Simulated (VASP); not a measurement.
Here is a VASP 6.6.1 calculation.

The input INCAR:

```
ALGO     = Normal         # electronic algorithm
EDIFF    = 1E-6           # SCF threshold, eV
EDIFFG   = -0.08          # ionic threshold
ENCUT    = 520            # plane-wave cutoff, eV
GGA      = PS             # functional
IBRION   = 2              # ionic algorithm
ISIF     = 2              # what is computed and relaxed
ISMEAR   = -1             # smearing method
ISPIN    = 2              # spin polarisation
KPAR     = 2            
LASPH    = T              # aspherical terms in the spheres
LCHARG   = F              # write CHGCAR
LORBIT   = 11             # projections on sites
LREAL    = Auto         
LWAVE    = F              # write WAVECAR
MAGMOM   = 0 0 0 0 0 0 0 0 0 0 0 0 0 0 0 0 1 # initial moments
NELM     = 150            # most SCF steps
NSW      = 45             # ionic steps
PREC     = Accurate       # precision mode
SIGMA    = 0.05           # smearing width, eV
```

KPOINTS

```
k-points
0
Gamma
  2 2 2
```

Contents of POSCAR:

```
LiSi16
1.0
    0.0000000000      5.4300000000      5.4300000000
    5.4300000000      0.0000000000      5.4300000000
    5.4300000000      5.4300000000      0.0000000000
Si Li
16 1
Direct
    0.0000000000      0.0000000000      0.0000000000
    0.1250000000      0.1250000000      0.1250000000
    0.0000000000      0.0000000000      0.5000000000
    0.1250000000      0.1250000000      0.6250000000
    0.0000000000      0.5000000000      0.0000000000
    0.1250000000      0.6250000000      0.1250000000
    0.0000000000      0.5000000000      0.5000000000
    0.1250000000      0.6250000000      0.6250000000
    0.5000000000      0.0000000000      0.0000000000
    0.6250000000      0.1250000000      0.1250000000
    0.5000000000      0.0000000000      0.5000000000
    0.6250000000      0.1250000000      0.6250000000
    0.5000000000      0.5000000000      0.0000000000
    0.6250000000      0.6250000000      0.1250000000
    0.5000000000      0.5000000000      0.5000000000
    0.6250000000      0.6250000000      0.6250000000
    0.7474589000      0.2440536000      0.7472077000
```

Potentials or basis: VASP PAW PBE potentials, release 64 (Si, Li_sv).

Command:

```sh
$ cat potpaw_PBE.64/Si/POTCAR potpaw_PBE.64/Li_sv/POTCAR > POTCAR
$ mpirun -np 4 vasp_std > vasp.out
```

(1) Predict the energy gained by relaxing.

(2) Estimate the net moment.

Results:

(1) 8.4 meV/atom.

(2) 0.00 μB per cell.

Caveat: the k points lie up to 0.50 Å⁻¹ apart.

Run time: the PBEsol relaxation behind this (17 atoms in its input) took 5 min (wall time) on 4 MPI ranks of Intel Xeon Platinum 8488C (Sapphire Rapids). The host was shared, so the time is rough.
